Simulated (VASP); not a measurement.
# Ta3Ag (Pm-3m) in VASP: notebook, part 2 of 2

VASP 6.6.1.

### Step 3. Single point, LDA

File INCAR:

```
SYSTEM = Ta3Ag
PREC = Accurate
ENCUT = 500
EDIFF = 1E-6
ISMEAR = -1
SIGMA = 0.05
LREAL = .False.
LASPH = .True.
NELM = 120
ALGO = Normal
ISIF = 2
LWAVE = .False.
LCHARG = .True.
LELF = .True.
LVHAR = .True.
NBANDS = 30
GGA_COMPAT = .False.
```

File KPOINTS:

```
Automatic mesh
0
Gamma
  6 6 6
  0 0 0
```

File POSCAR:

```
Ta3Ag
1.0
    4.0667413402      0.0000000000      0.0000000000
    0.0000000000      4.0667413402      0.0000000000
    0.0000000000      0.0000000000      4.0667413402
Ta Ag
3 1
Direct
    0.0000000000      0.0000000000      0.0000000000
    0.0000000000      0.5000000000      0.5000000000
    0.5000000000      0.0000000000      0.5000000000
    0.5000000000      0.5000000000      0.0000000000
```

Potentials or basis: VASP PAW LDA potentials, release 64 (Ta_pv, Ag).

The run is started by

```sh
$ cat potpaw_LDA.64/Ta_pv/POTCAR potpaw_LDA.64/Ag/POTCAR > POTCAR
$ mpirun -np 1 vasp_std > vasp.out
```

OUTCAR:

```text
SYSTEM = Ta3Ag
   PREC = Accurate
   ENCUT = 500
   EDIFF = 1E-6
   ISMEAR = -1
   LREAL = .False.
   LASPH = .True.
   NELM = 120
   ISIF = 2

 ion  position               nearest neighbor table
   1  0.000  0.000  0.000-   2 2.88   3 2.88   4 2.88   2 2.88   3 2.88   2 2.88   4 2.88   2 2.88
                             3 2.88   4 2.88   3 2.88   4 2.88
   2  0.000  0.500  0.500-   1 2.88   3 2.88   4 2.88   1 2.88   4 2.88   1 2.88   3 2.88   1 2.88
                             3 2.88   4 2.88   4 2.88   3 2.88
   3  0.500  0.000  0.500-   1 2.88   2 2.88   4 2.88   1 2.88   4 2.88   2 2.88   4 2.88   4 2.88
                             1 2.88   2 2.88   1 2.88   2 2.88
   4  0.500  0.500  0.000-   1 2.88   2 2.88   3 2.88   2 2.88   3 2.88   1 2.88   3 2.88   3 2.88
                             1 2.88   2 2.88   2 2.88   1 2.88

  LATTYP: Found a simple cubic cell.
 ALAT       =     4.0667413402

  Lattice vectors:

 A1 = (   4.0667413402,   0.0000000000,   0.0000000000)
 A2 = (   0.0000000000,   4.0667413402,   0.0000000000)
 A3 = (   0.0000000000,   0.0000000000,   4.0667413402)

Analysis of symmetry for initial positions (statically):
=====================================================================
 Subroutine PRICEL returns:
 Original cell was already a primitive cell.

 Routine SETGRP: Setting up the symmetry group for a
 simple cubic supercell.

 Subroutine GETGRP returns: Found 48 space group operations
 (whereof 16 operations were pure point group operations)
 out of a pool of 48 trial point group operations.

The static configuration has the point symmetry D_4h.
 The point group associated with its full space group is O_h .

Analysis of symmetry for dynamics (positions and initial velocities):
=====================================================================
 Subroutine PRICEL returns:
 Original cell was already a primitive cell.

 Routine SETGRP: Setting up the symmetry group for a
 simple cubic supercell.

 Subroutine GETGRP returns: Found 48 space group operations
 (whereof 16 operations were pure point group operations)
 out of a pool of 48 trial point group operations.

The dynamic configuration has the point symmetry D_4h.
 The point group associated with its full space group is O_h .

 Subroutine INISYM returns: Found 48 space group operations
 (whereof 16 operations are pure point group operations),
 and found     1 'primitive' translations

----------------------------------------------------------------------------------------

                                     Primitive cell

  volume of cell :      67.2573

  direct lattice vectors                    reciprocal lattice vectors
     4.066741340  0.000000000  0.000000000     0.245897124  0.000000000  0.000000000
     0.000000000  4.066741340  0.000000000     0.000000000  0.245897124  0.000000000
     0.000000000  0.000000000  4.066741340     0.000000000  0.000000000  0.245897124

  length of vectors
     4.066741340  4.066741340  4.066741340     0.245897124  0.245897124  0.245897124

  position of ions in fractional coordinates (direct lattice)
     0.000000000  0.000000000  0.000000000
     0.000000000  0.500000000  0.500000000
     0.500000000  0.000000000  0.500000000
[... 29 lines left out ...]

 Subroutine IBZKPT returns following result:
 ===========================================

 Found     20 irreducible k-points:

 Following reciprocal coordinates:
            Coordinates               Weight
  0.000000  0.000000  0.000000      1.000000
  0.166667  0.000000  0.000000      6.000000
  0.333333  0.000000  0.000000      6.000000
  0.500000  0.000000  0.000000      3.000000
  0.166667  0.166667  0.000000     12.000000
  0.333333  0.166667  0.000000     24.000000
[... 12 lines left out ...]
  0.500000  0.500000  0.333333      6.000000
  0.500000  0.500000  0.500000      1.000000
   k-points           NKPTS =     20   k-points in BZ     NKDIM =     20   number of bands    NBANDS=     30
   number of dos      NEDOS =    301   number of ions     NIONS =      4
   total plane-waves  NPLWV =  27000
   dimension x,y,z NGX =    30 NGY =   30 NGZ =   30
   dimension x,y,z NGXF=    60 NGYF=   60 NGZF=   60
   ions per type =               3   1
   NGX,Y,Z   is equivalent  to a cutoff of  12.26, 12.26, 12.26 a.u.
   NGXF,Y,Z  is equivalent  to a cutoff of  24.53, 24.53, 24.53 a.u.
 SYSTEM =  Ta3Ag
   PREC   = accura    normal or accurate (medium, high low for compatibility)
   ISTART =      0    job   : 0-new  1-cont  2-samecut
   ICHARG =      2    charge: 1-file 2-atom 10-const
   ISPIN  =      1    spin polarized calculation?
   LNONCOLLINEAR =      F non collinear calculations
   LSORBIT =      F    spin-orbit coupling
   LASPH  =      T    aspherical Exc in radial PAW
   ENCUT  =  500.0 eV  36.75 Ry    6.06 a.u.   7.41  7.41  7.41*2*pi/ulx,y,z
   NELM   =    120;   NELMIN=  2; NELMDL= -5     # of ELM steps
   EDIFF  = 0.1E-05   stopping-criterion for ELM
   LREAL  =      F    real-space projection
   EDIFFG = 0.1E-04   stopping-criterion for IOM
   NSW    =      0    number of steps for IOM
   IBRION =     -1    ionic relax: 0-MD 1-quasi-New 2-CG
   NFREE  =      0    steps in history (QN), initial steepest desc. (CG)
   ISIF   =      2    stress and relaxation
   ISYM   =      2    0-nonsym 1-usesym 2-fastsym
   POTIM  = 0.5000    time-step for ionic-motion
   TEBEG  =    0.0;   TEEND  =   0.0 temperature during run
   PSTRESS=    0.0 pullay stress
   NELECT =      44.0000    total number of electrons
   NUPDOWN=      -1.0000    fix difference up-down
   EMIN   =  10.00;   EMAX   =-10.00  energy-range for DOS
   EFERMI =   0.00;   METHOD = LEGACY
   ISMEAR =    -1;   SIGMA  =   0.05  broadening in eV -4-tet -1-fermi 0-gaus
   EFERMI_NEDOS =   21; number of points for ismear=-14 and -15
   IALGO  =     38    algorithm
   IMIX   =      4    mixing-type and parameters
     AMIX     =   0.40;   BMIX     =  1.00
     AMIX_MAG =   1.60;   BMIX_MAG =  1.00
  volume/ion in A,a.u.               =      16.81       113.47
  Fermi-wavevector in a.u.,A,eV,Ry     =   1.421169  2.685621 27.479991  2.019722
  Thomas-Fermi vector in A             =   2.542007
   LORBIT       =      0    0 simple, 1 ext, 2 COOP (PROOUT), +10 PAW based schemes
   GGA     = CA    functional components
   LHFCALC =     F    Hartree Fock is set to
   AEXX    =    0.0000 exact exchange contribution
   IVDW    =     0    specifies the selected vdW correction
   LEPSILON=     F    determine dielectric tensor
   LRPA    =     F    only Hartree local field effects (RPA)
 non-spin polarized calculation
  energy-cutoff  :      500.00
  volume of cell :       67.26
 maximum number of plane-waves:      1743
 NGX is ok and might be reduce to    30

 number of electron      44.0000004 magnetization

 Free energy of the ion-electron system (eV)
  ---------------------------------------------------
  ext. energy  EPLUGINS =         0.00000000
  ---------------------------------------------------
  free energy    TOTEN  =       -41.28900616 eV

  energy without entropy =      -41.24969753  energy(sigma->0) =      -41.26935184

 E-fermi :   7.0518     XC(G=0): -13.0646

 val. band max:        7.0245327316   @ k =   0.5000   0.3333   0.3333
 cond. band min:       7.0536225297   @ k =   0.5000   0.3333   0.3333
 fundamental gap:      0.0290897982
 Fermi energy:         7.0518032722

 k-point     1 :       0.0000    0.0000    0.0000
  band No.  band energies     occupation
      1     -27.3219      2.00000
      2     -27.3219      2.00000
      3     -27.3219      2.00000
      4     -26.7404      2.00000
      5     -26.7404      2.00000
      6     -26.7404      2.00000
[... 649 lines left out ...]
     29      11.0427      0.00000
     30      11.0427      0.00000

------------------------ aborting loop because EDIFF is reached ----------------------------------------

  FORCE on cell =-STRESS in cart. coord.  units (eV):
  Direction    XX          YY          ZZ          XY          YZ          ZX
  --------------------------------------------------------------------------------------
  -------------------------------------------------------------------------------------
  Total        0.7548260      0.7548260      0.7548260      0.0000000      0.0000000     -0.0000000
  in kB       17.9811638     17.9811638     17.9811638      0.0000000      0.0000000     -0.0000000
  external PRESSURE =      17.9811638 kB  Pullay stress =       0.0000000 kB

 VOLUME and BASIS-vectors are now :
 -----------------------------------------------------------------------------
  energy-cutoff  :      500.00
  volume of cell :       67.26
      direct lattice vectors                 reciprocal lattice vectors
     4.066741340  0.000000000  0.000000000     0.245897124  0.000000000  0.000000000
     0.000000000  4.066741340  0.000000000     0.000000000  0.245897124  0.000000000
     0.000000000  0.000000000  4.066741340     0.000000000  0.000000000  0.245897124

 POSITION                                       TOTAL-FORCE (eV/Angst)
 -----------------------------------------------------------------------------------
      0.00000      0.00000      0.00000         0.000000      0.000000      0.000000
      0.00000      2.03337      2.03337         0.000000      0.000000      0.000000
      2.03337      0.00000      2.03337         0.000000      0.000000      0.000000
      2.03337      2.03337      0.00000         0.000000      0.000000      0.000000
 -----------------------------------------------------------------------------------
    total drift:                                0.000000      0.000000     -0.000000

  FREE ENERGIE OF THE ION-ELECTRON SYSTEM (eV)
  ---------------------------------------------------
  free  energy   TOTEN  =       -41.2890061594 eV

  energy  without entropy=      -41.2496975283  energy(sigma->0) =      -41.26935184
```

OSZICAR:

```text
N       E                     dE             d eps       ncg     rms          rms(c)
DAV:   1     0.388983232284E+03    0.38898E+03   -0.23347E+04  1200   0.148E+03
DAV:   2    -0.284265067460E+02   -0.41741E+03   -0.40543E+03  1322   0.426E+02
DAV:   3    -0.437736430299E+02   -0.15347E+02   -0.14875E+02  1466   0.776E+01
DAV:   4    -0.440507715540E+02   -0.27713E+00   -0.27580E+00  1366   0.949E+00
DAV:   5    -0.440553674753E+02   -0.45959E-02   -0.45934E-02  1440   0.109E+00    0.252E+01
DAV:   6    -0.420229624296E+02    0.20324E+01   -0.10998E+01  1284   0.278E+01    0.142E+01
DAV:   7    -0.414135715026E+02    0.60939E+00   -0.21889E+00  1268   0.126E+01    0.620E+00
DAV:   8    -0.413015820717E+02    0.11199E+00   -0.42265E-01  1346   0.390E+00    0.662E-01
DAV:   9    -0.412915893137E+02    0.99928E-02   -0.19604E-02  1364   0.117E+00    0.437E-01
DAV:  10    -0.412890396392E+02    0.25497E-02   -0.73627E-03  1312   0.620E-01    0.594E-02
DAV:  11    -0.412890049140E+02    0.34725E-04   -0.46309E-04  1314   0.150E-01    0.466E-02
DAV:  12    -0.412890067100E+02   -0.17960E-05   -0.19644E-05  1414   0.274E-02    0.147E-02
DAV:  13    -0.412890061594E+02    0.55067E-06   -0.54894E-06  1154   0.182E-02
   1 F= -.41289006E+02 E0= -.41269352E+02  d E =-.393086E-01
```

It took 19 s on 1 thread of Intel Xeon 8481C, shared host; peak memory 0.17 GiB.

What came out:

```
Free energy            : -41.2890 eV
Pressure               : 1.8 GPa
Band gap on the k mesh : zero (bands 22 and 23 overlap by 3.00 eV)
```

Caveat: spin-orbit coupling is left out, which moves the levels of the heavy elements.

### Step 4. Single point, LDA

File INCAR:

```
ALGO = Normal
EDIFF = 1E-6
ENCUT = 500
GGA = CA
GGA_COMPAT = False
ISIF = 2
ISMEAR = -1
LASPH = True
LCHARG = True
LELF = True
LREAL = False
LVHAR = True
LWAVE = False
NBANDS = 30
NELM = 120
PREC = Accurate
SIGMA = 0.05
```

File KPOINTS:

```
k-points
0
Gamma
  6 6 6
```

POSCAR is that of step 3.

The run is started by

```sh
$ cat potpaw_LDA.64/Ta_pv/POTCAR potpaw_LDA.64/Ag/POTCAR > POTCAR
$ mpirun -np 1 vasp_std > vasp.out
```

Wall time 31 s (1 thread of Intel Xeon 8481C, shared host); peak memory 0.17 GiB.

It converged, with:

```
Free energy            : -41.2890 eV
Pressure               : 1.8 GPa
Band gap on the k mesh : zero (bands 22 and 23 overlap by 3.00 eV)
```

Levels at points of the mesh, in eV from the Fermi level:
| k point | band 19 | band 20 | band 21 | band 22 | band 23 | band 24 | band 25 | band 26 |
| --- | --- | --- | --- | --- | --- | --- | --- | --- |
| (0.00, 0.00, 0.00) | -1.89 | -1.02 | -1.02 | 2.73 | 2.73 | 2.73 | 3.23 | 3.23 |
| (0.50, 0.00, 0.00) | -1.70 | -1.70 | 0.49 | 0.51 | 0.51 | 0.64 | 1.39 | 2.29 |
| (0.50, 0.50, 0.00) | -2.04 | -1.28 | -1.26 | -1.26 | 0.81 | 0.81 | 1.78 | 1.78 |
| (0.50, 0.50, 0.50) | 0.06 | 0.06 | 0.06 | 0.30 | 0.30 | 0.30 | 1.35 | 2.75 |

Caveat: spin-orbit coupling is left out, which moves the levels of the heavy elements.

The gap in the log of VASP goes by the Fermi energy; the results here count the filled bands.